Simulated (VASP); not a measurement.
Wanted: the native input for a VASP 6.6.1 run.

| Property | Result |
| --- | --- |
| Task | single point |
| Functional | PBE |
| Potentials or basis | VASP PAW PBE potentials, release 64 (Si, Ge_d, O) |
| Cutoff | 520 eV |
| k mesh | 1 × 1 × 1 |
| Occupations | fermi-dirac, width 0.01 eV |
| Spin | no spin polarisation |
| Dipole correction | no |
| Further INCAR settings | ALGO = Normal; EDIFF = 1e-06; NBANDS = 83 |

The structure of Si7GeO15 (a cell with a defect) (vacancy hop of O beside Ge) lies in POSCAR:

```
Si7GeO15
1.0
    0.0000000000      5.0813926900      7.0944098900
    5.0813926900      0.0000000000      7.0944098900
    5.0813926900      5.0813926900      0.0000000000
Si Ge O
7 1 15
Direct
    0.2632404501      0.2356692903      0.4883081376
    0.7691462494      0.7245497942      1.0001804170
    0.1454914892      0.6201674716      0.1088848796
    0.6177814965      0.1233492014      0.6466662963
    0.3826907330      0.8580543509      0.3770351453
    0.8708653760      0.3746400177      0.8633942716
    0.0044233606      0.0026377537      0.2483491993
    0.4395139762      0.5228194925      0.8104210331
    0.0456075507      0.2953793569      0.6532271053
    0.5994837781      0.7321925684      0.2134779336
    1.1202959023      0.7705105029      0.2127904135
    0.4068930719      0.2469697319      0.5631288941
    0.9331217179      0.7400154410      1.0335471690
    0.1819624262      1.0063456057      0.2661347315
    0.6355317887      0.5300474327      0.8223655761
   -0.0963463880      0.1729600321      0.0469028798
    0.3518069099      0.6962035478      0.5743865035
    0.3946024540      0.0040213914      0.4485547585
    0.9068872261      0.5020638967      0.9348811416
    0.5905171296      0.2695372667      0.7585193482
    0.8222411167      0.0497229045      0.4567813636
    0.2087328811      0.3996320619      0.2658550877
    0.6510987378      0.9148086793      0.8164503157
```

These files were run (other wordings do the same):

INCAR

```
PREC = Accurate
ENCUT = 520
EDIFF = 1E-6
ISMEAR = -1
SIGMA = 0.01
LREAL = F
LASPH = T
NELM = 120
ALGO = Normal
ISIF = 2
LWAVE = F
LCHARG = T
GGA = PE
LELF = T
LVHAR = T
NBANDS = 83
GGA_COMPAT = F
```

KPOINTS

```
regular mesh
0
Gamma
  1 1 1
```

Potentials or basis: VASP PAW PBE potentials, release 64 (Si, Ge_d, O).

Launch:

```bash
$ cat potpaw_PBE.64/Si/POTCAR potpaw_PBE.64/Ge_d/POTCAR potpaw_PBE.64/O/POTCAR > POTCAR
$ mpirun -np 1 vasp_gam > vasp.out
```

Results of the run:

```json
{
  "Pressure": "0.0 GPa",
  "Largest force": "0.090 eV/Å",
  "Band gap on the k mesh": "5.74 eV"
}
```

Caveat: the k points lie up to 0.98 Å⁻¹ apart.

It took 50 s on 1 thread of Intel(R) Xeon(R) 6975P-C (Granite Rapids), with other jobs on the host, peak memory 0.55 GiB.
